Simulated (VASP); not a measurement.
A run of VASP 6.6.1:

Contents of INCAR:

```
PREC = Accurate ; ENCUT = 500
EDIFF = 1E-6 ; ISMEAR = 1
SIGMA = 0.05 ; LREAL = False
LASPH = True ; NELM = 120
ALGO = Normal ; ISIF = 2
LWAVE = False ; LCHARG = False
GGA = PS ; NBANDS = 17
GGA_COMPAT = False
```

File KPOINTS:

```
regular mesh
0
Gamma
  5 5 3
```

The input POSCAR:

```
Ba
1.0
    4.3356447464      0.0000000000      0.0000000000
   -2.1678223732      3.7547784922      0.0000000000
    0.0000000000      0.0000000000      7.1431047534
Ba
2
Direct
    0.3333333333      0.6666666667      0.2500000000
    0.6666666667      0.3333333333      0.7500000000
```

Potentials or basis: VASP PAW PBE potentials, release 64 (Ba_sv).

Command:

```bash
$ cat potpaw_PBE.64/Ba_sv/POTCAR > POTCAR
$ mpirun -np 1 vasp_std > vasp.out
```

Hardware: 1 thread of Intel(R) Xeon(R) Processor (Emerald Rapids) (shared host).

How long does it take, and how much memory?

Run time: 7.5 s on 1 thread of Intel(R) Xeon(R) Processor (Emerald Rapids), with other jobs on the host, peak memory 0.22 GiB. Counts: scf iterations 10, k points 10.
